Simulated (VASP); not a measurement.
# RbBr (P4/mmm) in VASP: notebook

Runs on RbBr. Level: PBEsol. Tasks: single point.

All numbers are computed with VASP 6.6.1; they aren't measurements. Logs are shortened: lines on timing, memory, paths and dates and some standing lists are left out, and cuts for length are marked.

### 1 The cell of the first run

Symmetry: P4/mmm, No. 123, tetragonal system. Conventional cell: a = 4.111 Å, b = 4.111 Å, c = 4.046 Å, α = 90.00°, β = 90.00°, γ = 90.00°. Rb (site symmetry 4/mmm) has 8 Br at 3.54 Å and 6 Rb at 4.05 to 4.11 Å within 4.7 Å. Br (site symmetry 4/mmm) has 8 Rb at 3.54 Å and 6 Br at 4.05 to 4.11 Å within 4.7 Å.

### 2 Single point, PBEsol (in-plane strain +0.01)

Contents of INCAR:

```
ALGO = Normal ; EDIFF = 1E-6
ENCUT = 520 ; GGA = PS
ISIF = 2 ; ISMEAR = 0
LASPH = T ; LCHARG = T
LELF = T ; LREAL = F
LVHAR = T ; LWAVE = F
NBANDS = 15 ; NELM = 60
PREC = Accurate ; SIGMA = 0.01
```

Contents of KPOINTS:

```
k-points
0
Gamma
  6 6 6
```

Contents of POSCAR:

```
RbBr
1.0
    4.1107899858      0.0000000000      0.0000000000
    0.0000000000      4.1107899858      0.0000000000
    0.0000000000      0.0000000000      4.0456685602
Rb Br
1 1
Direct
    0.0000000000      0.0000000000      0.0000000000
    0.5000000000      0.5000000000      0.5000000000
```

Potentials or basis: VASP PAW PBE potentials, release 64 (Rb_sv, Br).

Run with:

```
$ cat potpaw_PBE.64/Rb_sv/POTCAR potpaw_PBE.64/Br/POTCAR > POTCAR
$ mpirun -np 1 vasp_std > vasp.out
```

OUTCAR:

```text
EDIFF = 1E-6
   ENCUT = 520
   GGA = PS
   ISIF = 2
   ISMEAR = 0
   LASPH = T
   LREAL = F
   NELM = 60
   PREC = Accurate

 ion  position               nearest neighbor table
   1  0.000  0.000  0.000-   2 3.54   2 3.54   2 3.54   2 3.54   2 3.54   2 3.54   2 3.54   2 3.54

   2  0.500  0.500  0.500-   1 3.54   1 3.54   1 3.54   1 3.54   1 3.54   1 3.54   1 3.54   1 3.54

  LATTYP: Found a simple tetragonal cell.
 ALAT       =     4.1107899858
 C/A-ratio  =     0.9841584158

  Lattice vectors:

 A1 = (   4.1107899858,   0.0000000000,   0.0000000000)
 A2 = (   0.0000000000,   4.1107899858,   0.0000000000)
 A3 = (   0.0000000000,   0.0000000000,   4.0456685602)

Analysis of symmetry for initial positions (statically):
=====================================================================
 Subroutine PRICEL returns:
 Original cell was already a primitive cell.

 Routine SETGRP: Setting up the symmetry group for a
 simple tetragonal supercell.

 Subroutine GETGRP returns: Found 16 space group operations
 (whereof 16 operations were pure point group operations)
 out of a pool of 16 trial point group operations.

The static configuration has the point symmetry D_4h.

Analysis of symmetry for dynamics (positions and initial velocities):
=====================================================================
 Subroutine PRICEL returns:
 Original cell was already a primitive cell.

 Routine SETGRP: Setting up the symmetry group for a
 simple tetragonal supercell.

 Subroutine GETGRP returns: Found 16 space group operations
 (whereof 16 operations were pure point group operations)
 out of a pool of 16 trial point group operations.

The dynamic configuration has the point symmetry D_4h.

 Subroutine INISYM returns: Found 16 space group operations
 (whereof 16 operations are pure point group operations),
 and found     1 'primitive' translations

----------------------------------------------------------------------------------------

                                     Primitive cell

  volume of cell :      68.3661

  direct lattice vectors                    reciprocal lattice vectors
     4.110789986  0.000000000  0.000000000     0.243262245  0.000000000  0.000000000
     0.000000000  4.110789986  0.000000000     0.000000000  0.243262245  0.000000000
     0.000000000  0.000000000  4.045668560     0.000000000  0.000000000  0.247177935

  length of vectors
     4.110789986  4.110789986  4.045668560     0.243262245  0.243262245  0.247177935

  position of ions in fractional coordinates (direct lattice)
     0.000000000  0.000000000  0.000000000
     0.500000000  0.500000000  0.500000000

  ion indices of the primitive-cell ions
   primitive index   ion index
                 1           1
                 2           2

----------------------------------------------------------------------------------------

 KPOINTS: k-points

Automatic generation of k-mesh.
 Grid dimensions read from file:
 generate k-points for:    6    6    6

 Generating k-lattice:

  Cartesian coordinates                     Fractional coordinates (reciprocal lattice)
     0.040543707  0.000000000  0.000000000     0.166666667  0.000000000  0.000000000
     0.000000000  0.040543707  0.000000000     0.000000000  0.166666667  0.000000000
     0.000000000  0.000000000  0.041196322     0.000000000  0.000000000  0.166666667

  Length of vectors
     0.040543707  0.040543707  0.041196322

  Shift w.r.t. Gamma in fractional coordinates (k-lattice)
     0.000000000  0.000000000  0.000000000

 Subroutine IBZKPT returns following result:
 ===========================================

 Found     40 irreducible k-points:

 Following reciprocal coordinates:
            Coordinates               Weight
  0.000000  0.000000  0.000000      1.000000
  0.166667  0.000000  0.000000      4.000000
  0.333333  0.000000  0.000000      4.000000
  0.500000  0.000000  0.000000      2.000000
  0.166667  0.166667  0.000000      4.000000
  0.333333  0.166667  0.000000      8.000000
[... 16 lines left out ...]
  0.333333  0.000000  0.333333      8.000000
  0.500000  0.000000  0.333333      4.000000
 [... further k-points ...]
   k-points           NKPTS =     40   k-points in BZ     NKDIM =     40   number of bands    NBANDS=     15
   number of dos      NEDOS =    301   number of ions     NIONS =      2
   total plane-waves  NPLWV =  30720
   dimension x,y,z NGX =    32 NGY =   32 NGZ =   30
   dimension x,y,z NGXF=    64 NGYF=   64 NGZF=   60
   ions per type =               1   1
   NGX,Y,Z   is equivalent  to a cutoff of  12.94, 12.94, 12.33 a.u.
   NGXF,Y,Z  is equivalent  to a cutoff of  25.88, 25.88, 24.66 a.u.
 SYSTEM =  unknown system
   PREC   = accura    normal or accurate (medium, high low for compatibility)
   ISTART =      0    job   : 0-new  1-cont  2-samecut
   ICHARG =      2    charge: 1-file 2-atom 10-const
   ISPIN  =      1    spin polarized calculation?
   LNONCOLLINEAR =      F non collinear calculations
   LSORBIT =      F    spin-orbit coupling
   LASPH  =      T    aspherical Exc in radial PAW
   ENCUT  =  520.0 eV  38.22 Ry    6.18 a.u.   7.64  7.64  7.52*2*pi/ulx,y,z
   NELM   =     60;   NELMIN=  2; NELMDL= -5     # of ELM steps
   EDIFF  = 0.1E-05   stopping-criterion for ELM
   LREAL  =      F    real-space projection
   EDIFFG = 0.1E-04   stopping-criterion for IOM
   NSW    =      0    number of steps for IOM
   IBRION =     -1    ionic relax: 0-MD 1-quasi-New 2-CG
   NFREE  =      0    steps in history (QN), initial steepest desc. (CG)
   ISIF   =      2    stress and relaxation
   ISYM   =      2    0-nonsym 1-usesym 2-fastsym
   POTIM  = 0.5000    time-step for ionic-motion
   TEBEG  =    0.0;   TEEND  =   0.0 temperature during run
   PSTRESS=    0.0 pullay stress
   NELECT =      16.0000    total number of electrons
   NUPDOWN=      -1.0000    fix difference up-down
   EMIN   =  10.00;   EMAX   =-10.00  energy-range for DOS
   EFERMI =   0.00;   METHOD = LEGACY
   ISMEAR =     0;   SIGMA  =   0.01  broadening in eV -4-tet -1-fermi 0-gaus
   EFERMI_NEDOS =   21; number of points for ismear=-14 and -15
   IALGO  =     38    algorithm
   IMIX   =      4    mixing-type and parameters
     AMIX     =   0.40;   BMIX     =  1.00
     AMIX_MAG =   1.60;   BMIX_MAG =  1.00
  volume/ion in A,a.u.               =      34.18       230.68
  Fermi-wavevector in a.u.,A,eV,Ry     =   1.008868  1.906485 13.848221  1.017816
  Thomas-Fermi vector in A             =   2.141762
   LORBIT       =      0    0 simple, 1 ext, 2 COOP (PROOUT), +10 PAW based schemes
   GGA     = PS    functional components
   LHFCALC =     F    Hartree Fock is set to
   AEXX    =    0.0000 exact exchange contribution
   IVDW    =     0    specifies the selected vdW correction
   LEPSILON=     F    determine dielectric tensor
   LRPA    =     F    only Hartree local field effects (RPA)
 non-spin polarized calculation
 Gauss-broadening in eV      SIGMA  =   0.01
  energy-cutoff  :      520.00
  volume of cell :       68.37
 maximum number of plane-waves:      1859
 NGX is ok and might be reduce to    32
   NGX = 15   NGY = 15   NGZ = 15

 number of electron      16.0000001 magnetization

 Free energy of the ion-electron system (eV)
  ---------------------------------------------------
  ext. energy  EPLUGINS =         0.00000000
  ---------------------------------------------------
  free energy    TOTEN  =        -6.29969970 eV

  energy without entropy =       -6.29969970  energy(sigma->0) =       -6.29969970

 E-fermi :  -0.4528     XC(G=0):  -8.2390

 val. band max:       -0.5875779716   @ k =   0.5000   0.5000   0.0000
 cond. band min:       3.3528450112   @ k =   0.0000   0.0000   0.0000
 fundamental gap:      3.9404229828
 Fermi energy:        -0.4528280586

 k-point     1 :       0.0000    0.0000    0.0000
  band No.  band energies     occupation
      1     -25.6282      2.00000
      2     -13.3209      2.00000
      3      -9.6215      2.00000
      4      -9.6215      2.00000
      5      -9.6054      2.00000
      6      -0.8222      2.00000
      7      -0.8222      2.00000
      8      -0.7381      2.00000
      9       3.3528      0.00000
     10       4.7555      0.00000
     11       4.8221      0.00000
     12       9.2413      0.00000
     13       9.3867      0.00000
     14       9.3867      0.00000
     15      11.9654      0.00000

 k-point     2 :       0.1667    0.0000    0.0000
  band No.  band energies     occupation
      1     -25.6226      2.00000
      2     -13.3209      2.00000
      3      -9.6573      2.00000
      4      -9.6082      2.00000
      5      -9.5928      2.00000
      6      -1.3526      2.00000
      7      -0.8468      2.00000
      8      -0.7585      2.00000
      9       4.0364      0.00000
     10       5.0184      0.00000
     11       5.3908      0.00000
     12       9.1285      0.00000
     13       9.2550      0.00000
     14       9.5432      0.00000
     15      10.6882      0.00000

 k-point     3 :       0.3333    0.0000    0.0000
  band No.  band energies     occupation
      1     -25.6114      2.00000
      2     -13.3232      2.00000
      3      -9.7189      2.00000
      4      -9.5813      2.00000
      5      -9.5673      2.00000
      6      -2.1460      2.00000
      7      -0.8981      2.00000
      8      -0.8012      2.00000
      9       5.3818      0.00000
     10       5.6195      0.00000
     11       6.6483      0.00000
     12       8.9066      0.00000
     13       9.1077      0.00000
     14       9.1891      0.00000
     15       9.9318      0.00000
[... 343 lines left out ...]
 k-point    23 :       0.3333    0.0000    0.3333
  band No.  band energies     occupation
      1     -25.5927      2.00000
      2     -13.2033      2.00000
      3      -9.8831      2.00000
      4      -9.7815      2.00000
      5      -9.5467      2.00000
      6      -1.8448      2.00000
      7      -1.5590      2.00000
      8      -0.7694      2.00000
      9       5.2115      0.00000
     10       5.7999      0.00000
     11       7.5996      0.00000
     12       8.1599      0.00000
     13       8.2787      0.00000
     14       8.6717      0.00000
     15      10.3209      0.00000

 k-point    24 :       0.5000    0.0000    0.3333
  band No.  band energies     occupation
      1     -25.5874      2.00000
      2     -13.1663      2.00000
      3      -9.8919      2.00000
      4      -9.8849      2.00000
      5      -9.5366      2.00000
      6      -1.9174      2.00000
      7      -1.5638      2.00000
      8      -0.7302      2.00000
      9       5.0103      0.00000
     10       5.6871      0.00000
     11       7.5553      0.00000
     12       7.6407      0.00000
     13       8.5542      0.00000
     14       9.6844      0.00000
     15      10.9529      0.00000

 [... further k-points ...]

------------------------ aborting loop because EDIFF is reached ----------------------------------------

  FORCE on cell =-STRESS in cart. coord.  units (eV):
  Direction    XX          YY          ZZ          XY          YZ          ZX
  --------------------------------------------------------------------------------------
  -------------------------------------------------------------------------------------
  Total       -0.1349025     -0.1349025      0.0705376      0.0000000      0.0000000     -0.0000000
  in kB       -3.1614757     -3.1614757      1.6530665      0.0000000      0.0000000     -0.0000000
  external PRESSURE =      -1.5566283 kB  Pullay stress =       0.0000000 kB

 VOLUME and BASIS-vectors are now :
 -----------------------------------------------------------------------------
  energy-cutoff  :      520.00
  volume of cell :       68.37
      direct lattice vectors                 reciprocal lattice vectors
     4.110789986  0.000000000  0.000000000     0.243262245  0.000000000  0.000000000
     0.000000000  4.110789986  0.000000000     0.000000000  0.243262245  0.000000000
     0.000000000  0.000000000  4.045668560     0.000000000  0.000000000  0.247177935

 POSITION                                       TOTAL-FORCE (eV/Angst)
 -----------------------------------------------------------------------------------
      0.00000      0.00000      0.00000         0.000000      0.000000      0.000000
      2.05539      2.05539      2.02283         0.000000      0.000000      0.000000
 -----------------------------------------------------------------------------------
    total drift:                                0.000000      0.000000     -0.000000

  FREE ENERGIE OF THE ION-ELECTRON SYSTEM (eV)
  ---------------------------------------------------
  free  energy   TOTEN  =        -6.2996996967 eV

  energy  without entropy=       -6.2996996967  energy(sigma->0) =       -6.29969970
```

Run time: 15 s. Hardware: 1 thread of AMD EPYC 9R45 (Zen 5), shared host; peak memory 0.17 GiB.

What came out:

| Item | Value |
| --- | --- |
| Free energy | -6.2997 eV |
| Pressure | -0.2 GPa |
| Band gap on the k mesh | 3.94 eV (least direct gap 4.09 eV) |

Caveat: the cell differs from its parent crystal (in-plane strain +0.01); the PAW data sets were made with another functional, which shifts forces and pressure a little. A k mesh can miss the band edges.

(Part 1 of 2 ends here.)
